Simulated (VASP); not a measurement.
# WS2 in VASP: single point with PBEsol

Aim: the single point of WS2 with PBEsol.

All numbers are computed with VASP 6.6.1; they aren't measurements. Logs are shortened: lines on timing, memory, paths and dates and some standing lists are left out, and cuts for length are marked.

**1. The cell of the first run**

The cell holds a sheet with vacuum, 3 atoms: a = 3.131 Å, b = 3.131 Å, c = 19.141 Å, α = 90.00°, β = 90.00°, γ = 120.00°.

**2. Single point, PBEsol**

Input file INCAR:

```
SYSTEM = WS2
PREC     = Accurate       ! precision mode
ENCUT    = 400            ! plane-wave cutoff, eV
EDIFF    = 1E-6           ! SCF threshold, eV
ISMEAR   = 0              ! smearing method
SIGMA    = 0.03           ! smearing width, eV
LREAL    = .FALSE.        ! projectors in reciprocal space
LASPH    = .TRUE.         ! aspherical terms in the spheres
NELM     = 120            ! most SCF steps
ALGO     = Normal         ! electronic algorithm
ISIF     = 2              ! what is computed and relaxed
LWAVE    = .FALSE.        ! write WAVECAR
LCHARG   = .TRUE.         ! write CHGCAR
LDIPOL   = .TRUE.       
IDIPOL   = 3            
DIPOL    = 0.5 0.5 0.500
GGA      = PS             ! functional
LELF     = .TRUE.         ! ELF
LVHAR    = .TRUE.       
LVACPOTAV= .TRUE.       
NBANDS   = 20             ! bands
GGA_COMPAT= .FALSE.      
NELMDL   = -8
```

Input file KPOINTS:

```
Automatic mesh
0
G
  12 12 1
  0 0 0
```

Input file POSCAR:

```
WS2
1.0
    3.1307378767      0.0000000000      0.0000000000
   -1.5653689383      2.7112985338      0.0000000000
    0.0000000000      0.0000000000     19.1408872457
S W
2 1
Direct
    0.6666666667      0.3333333333      0.4179534573
    0.6666666667      0.3333333333      0.5820465427
    0.3333333333      0.6666666667      0.5000000000
```

Potentials or basis: VASP PAW PBE potentials, release 64 (S, W_sv).

Started as:

```sh
$ cat potpaw_PBE.64/S/POTCAR potpaw_PBE.64/W_sv/POTCAR > POTCAR
$ mpirun -np 1 vasp_std > vasp.out
```

OUTCAR:

```text
SYSTEM = WS2
   PREC = Accurate
   ENCUT = 400
   EDIFF = 1E-6
   ISMEAR = 0
   LREAL = .FALSE.
   LASPH = .TRUE.
   NELM = 120
   ISIF = 2
   GGA = PS
   NELMDL = -8

 ion  position               nearest neighbor table
   1  0.667  0.333  0.418-   3 2.39   3 2.39   3 2.39
   2  0.667  0.333  0.582-   3 2.39   3 2.39   3 2.39
   3  0.333  0.667  0.500-   1 2.39   2 2.39   1 2.39   2 2.39   1 2.39   2 2.39

  LATTYP: Found a hexagonal cell.
 ALAT       =     3.1307378767
 C/A-ratio  =     6.1138581381

  Lattice vectors:

 A1 = (   3.1307378767,   0.0000000000,   0.0000000000)
 A2 = (  -1.5653689383,   2.7112985338,   0.0000000000)
 A3 = (   0.0000000000,   0.0000000000,  19.1408872457)

Analysis of symmetry for initial positions (statically):
=====================================================================
 Subroutine PRICEL returns:
 Original cell was already a primitive cell.

 Routine SETGRP: Setting up the symmetry group for a
 hexagonal supercell.

 Subroutine GETGRP returns: Found 12 space group operations
 (whereof 12 operations were pure point group operations)
 out of a pool of 24 trial point group operations.

The static configuration has the point symmetry D_3h.

Analysis of symmetry for dynamics (positions and initial velocities):
=====================================================================
 Subroutine PRICEL returns:
 Original cell was already a primitive cell.

 Routine SETGRP: Setting up the symmetry group for a
 hexagonal supercell.

 Subroutine GETGRP returns: Found 12 space group operations
 (whereof 12 operations were pure point group operations)
 out of a pool of 24 trial point group operations.

The dynamic configuration has the point symmetry D_3h.

 Subroutine INISYM returns: Found 12 space group operations
 (whereof 12 operations are pure point group operations),
 and found     1 'primitive' translations

----------------------------------------------------------------------------------------

                                     Primitive cell

  volume of cell :     162.4748

  direct lattice vectors                    reciprocal lattice vectors
     3.130737877  0.000000000  0.000000000     0.319413518  0.184413481  0.000000000
    -1.565368938  2.711298534  0.000000000     0.000000000  0.368826962  0.000000000
     0.000000000  0.000000000 19.140887246     0.000000000  0.000000000  0.052244182

  length of vectors
     3.130737877  3.130737877 19.140887246     0.368826962  0.368826962  0.052244182

  position of ions in fractional coordinates (direct lattice)
     0.666666667  0.333333333  0.417953457
     0.666666667  0.333333333  0.582046543
     0.333333333  0.666666667  0.500000000

  ion indices of the primitive-cell ions
   primitive index   ion index
                 1           1
                 2           2
                 3           3

----------------------------------------------------------------------------------------

 KPOINTS: Automatic mesh

Automatic generation of k-mesh.
 Grid dimensions read from file:
 generate k-points for:   12   12    1

 Generating k-lattice:

  Cartesian coordinates                     Fractional coordinates (reciprocal lattice)
     0.026617793  0.015367790  0.000000000     0.083333333  0.000000000  0.000000000
     0.000000000  0.030735580  0.000000000     0.000000000  0.083333333  0.000000000
     0.000000000  0.000000000  0.052244182     0.000000000  0.000000000  1.000000000

  Length of vectors
     0.030735580  0.030735580  0.052244182

  Shift w.r.t. Gamma in fractional coordinates (k-lattice)
     0.000000000  0.000000000  0.000000000

 Subroutine IBZKPT returns following result:
 ===========================================

 Found     19 irreducible k-points:

 Following reciprocal coordinates:
            Coordinates               Weight
  0.000000  0.000000  0.000000      1.000000
  0.083333  0.000000  0.000000      6.000000
  0.166667 -0.000000  0.000000      6.000000
  0.250000  0.000000  0.000000      6.000000
  0.333333  0.000000  0.000000      6.000000
  0.416667  0.000000  0.000000      6.000000
[... 11 lines left out ...]
  0.333333  0.250000  0.000000     12.000000
  0.333333  0.333333  0.000000      2.000000
   k-points           NKPTS =     19   k-points in BZ     NKDIM =     19   number of bands    NBANDS=     20
   number of dos      NEDOS =    301   number of ions     NIONS =      3
   total plane-waves  NPLWV =  50400
   dimension x,y,z NGX =    20 NGY =   20 NGZ =  126
   dimension x,y,z NGXF=    40 NGYF=   40 NGZF=  252
   ions per type =               2   1
   NGX,Y,Z   is equivalent  to a cutoff of  10.62, 10.62, 10.94 a.u.
   NGXF,Y,Z  is equivalent  to a cutoff of  21.24, 21.24, 21.89 a.u.
 SYSTEM =  WS2
   PREC   = accura    normal or accurate (medium, high low for compatibility)
   ISTART =      0    job   : 0-new  1-cont  2-samecut
   ICHARG =      2    charge: 1-file 2-atom 10-const
   ISPIN  =      1    spin polarized calculation?
   LNONCOLLINEAR =      F non collinear calculations
   LSORBIT =      F    spin-orbit coupling
   LASPH  =      T    aspherical Exc in radial PAW
   ENCUT  =  400.0 eV  29.40 Ry    5.42 a.u.   5.11  5.11 31.21*2*pi/ulx,y,z
   NELM   =    120;   NELMIN=  2; NELMDL= -8     # of ELM steps
   EDIFF  = 0.1E-05   stopping-criterion for ELM
   LREAL  =      F    real-space projection
   EDIFFG = 0.1E-04   stopping-criterion for IOM
   NSW    =      0    number of steps for IOM
   IBRION =     -1    ionic relax: 0-MD 1-quasi-New 2-CG
   NFREE  =      0    steps in history (QN), initial steepest desc. (CG)
   ISIF   =      2    stress and relaxation
   ISYM   =      2    0-nonsym 1-usesym 2-fastsym
   POTIM  = 0.5000    time-step for ionic-motion
   TEBEG  =    0.0;   TEEND  =   0.0 temperature during run
   PSTRESS=    0.0 pullay stress
   NELECT =      26.0000    total number of electrons
   NUPDOWN=      -1.0000    fix difference up-down
   EMIN   =  10.00;   EMAX   =-10.00  energy-range for DOS
   EFERMI =   0.00;   METHOD = LEGACY
   ISMEAR =     0;   SIGMA  =   0.03  broadening in eV -4-tet -1-fermi 0-gaus
   EFERMI_NEDOS =   21; number of points for ismear=-14 and -15
   IALGO  =     38    algorithm
   IMIX   =      4    mixing-type and parameters
     AMIX     =   0.40;   BMIX     =  1.00
     AMIX_MAG =   1.60;   BMIX_MAG =  1.00
  volume/ion in A,a.u.               =      54.16       365.48
  Fermi-wavevector in a.u.,A,eV,Ry     =   0.888800  1.679588 10.748126  0.789965
  Thomas-Fermi vector in A             =   2.010277
   LORBIT       =      0    0 simple, 1 ext, 2 COOP (PROOUT), +10 PAW based schemes
   GGA     = PS    functional components
   LHFCALC =     F    Hartree Fock is set to
   AEXX    =    0.0000 exact exchange contribution
   IVDW    =     0    specifies the selected vdW correction
   LEPSILON=     F    determine dielectric tensor
   LRPA    =     F    only Hartree local field effects (RPA)
 non-spin polarized calculation
 Gauss-broadening in eV      SIGMA  =   0.03
  energy-cutoff  :      400.00
  volume of cell :      162.47
 maximum number of plane-waves:      2969
   NGX = 11   NGY = 11   NGZ = 63

 dipolmoment           0.000000      0.000000      0.000000 electrons x Angstroem

 number of electron      25.9999998 magnetization

 dipolmoment           0.000000      0.000000     -0.000000 electrons x Angstroem

 Free energy of the ion-electron system (eV)
  ---------------------------------------------------
  ext. energy  EPLUGINS =         0.00000000
  ---------------------------------------------------
  free energy    TOTEN  =       -25.24529205 eV

  energy without entropy =      -25.24529205  energy(sigma->0) =      -25.24529205

 E-fermi :  -1.4140     XC(G=0):  -4.0953

 val. band max:       -1.6165297765   @ k =   0.3333   0.3333   0.0000
 cond. band min:       0.3854762266   @ k =   0.1667   0.1667   0.0000
 fundamental gap:      2.0020060031
 Fermi energy:        -1.4139573019

 k-point     1 :       0.0000    0.0000    0.0000
  band No.  band energies     occupation
      1     -75.5036      2.00000
      2     -39.7946      2.00000
      3     -39.5818      2.00000
      4     -39.5818      2.00000
      5     -16.5631      2.00000
      6     -14.8681      2.00000
[... 12 lines left out ...]
     19       3.8387      0.00000
     20       4.0784      0.00000

 k-point     2 :       0.0833    0.0000    0.0000
  band No.  band energies     occupation
      1     -75.5022      2.00000
      2     -39.7896      2.00000
      3     -39.6094      2.00000
      4     -39.5882      2.00000
      5     -16.4396      2.00000
      6     -14.8221      2.00000
[... 12 lines left out ...]
     19       3.9814      0.00000
     20       4.4820      0.00000

 k-point     3 :       0.1667   -0.0000    0.0000
  band No.  band energies     occupation
      1     -75.4982      2.00000
      2     -39.7759      2.00000
      3     -39.6840      2.00000
      4     -39.6055      2.00000
      5     -16.0876      2.00000
      6     -14.6913      2.00000
[... 12 lines left out ...]
     19       4.3941      0.00000
     20       5.1358      0.00000

 k-point     4 :       0.2500    0.0000    0.0000
  band No.  band energies     occupation
      1     -75.4929      2.00000
      2     -39.7844      2.00000
      3     -39.7572      2.00000
      4     -39.6290      2.00000
      5     -15.5624      2.00000
      6     -14.4983      2.00000
[... 314 lines left out ...]
 k-point    18 :       0.3333    0.2500    0.0000
  band No.  band energies     occupation
      1     -75.4802      2.00000
      2     -39.9117      2.00000
      3     -39.7921      2.00000
      4     -39.7127      2.00000
      5     -13.9880      2.00000
      6     -13.9010      2.00000
[... 12 lines left out ...]
     19       6.2450      0.00000
     20       7.5835      0.00000

 k-point    19 :       0.3333    0.3333    0.0000
  band No.  band energies     occupation
      1     -75.4795      2.00000
      2     -39.8798      2.00000
      3     -39.8408      2.00000
      4     -39.7102      2.00000
      5     -13.8833      2.00000
      6     -13.8526      2.00000
[... 12 lines left out ...]
     19       5.6267      0.00000
     20       7.7632      0.00000

------------------------ aborting loop because EDIFF is reached ----------------------------------------

  FORCE on cell =-STRESS in cart. coord.  units (eV):
  Direction    XX          YY          ZZ          XY          YZ          ZX
  --------------------------------------------------------------------------------------
  -------------------------------------------------------------------------------------
  Total        0.5647553      0.5647553      0.1685686      0.0000000      0.0000000      0.0000000
  in kB        5.5690971      5.5690971      1.6622685      0.0000000      0.0000000      0.0000000
  external PRESSURE =       4.2668209 kB  Pullay stress =       0.0000000 kB

 VOLUME and BASIS-vectors are now :
 -----------------------------------------------------------------------------
  energy-cutoff  :      400.00
  volume of cell :      162.47
      direct lattice vectors                 reciprocal lattice vectors
     3.130737877  0.000000000  0.000000000     0.319413518  0.184413481  0.000000000
    -1.565368938  2.711298534  0.000000000     0.000000000  0.368826962  0.000000000
     0.000000000  0.000000000 19.140887246     0.000000000  0.000000000  0.052244182

 POSITION                                       TOTAL-FORCE (eV/Angst)
 -----------------------------------------------------------------------------------
      1.56537      0.90377      8.00000         0.000000     -0.000000     -0.062209
      1.56537      0.90377     11.14089         0.000000      0.000000      0.062209
     -0.00000      1.80753      9.57044        -0.000000      0.000000      0.000000
 -----------------------------------------------------------------------------------
    total drift:                                0.000000     -0.000000     -0.000000

  FREE ENERGIE OF THE ION-ELECTRON SYSTEM (eV)
  ---------------------------------------------------
  free  energy   TOTEN  =       -25.2452920546 eV

  energy  without entropy=      -25.2452920546  energy(sigma->0) =      -25.24529205

 vacuum level on the upper side and lower side of the slab         4.071         4.071
```

It took 77 s on 1 thread of Intel Xeon 8481C, shared host; peak memory 0.22 GiB.

Results:

| Property | Result |
| --- | --- |
| Free energy | -25.2453 eV |
| Largest force | 0.062 eV/Å |
| Band gap on the k mesh | 2.00 eV (least direct gap 2.01 eV) |

Forces in eV/Å, atoms in the order of the input:
```
S    0.000  0.000 -0.062
S    0.000  0.000  0.062
W    0.000  0.000  0.000
```

Levels at points of the mesh, in eV from the valence-band top:
```
           k point  band 10  band 11  band 12  band 13  band 14  band 15  band 16  band 17
(0.00, 0.00, 0.00)    -2.25    -1.54    -1.54    -0.19     3.03     3.03     3.19     3.19
(0.50, 0.00, 0.00)    -3.44    -2.24    -1.15    -0.98     3.08     3.47     4.10     4.89
```

Caveat: the PAW data sets were made with another functional, which shifts forces and pressure a little; spin-orbit coupling is left out, which moves the levels of the heavy elements.
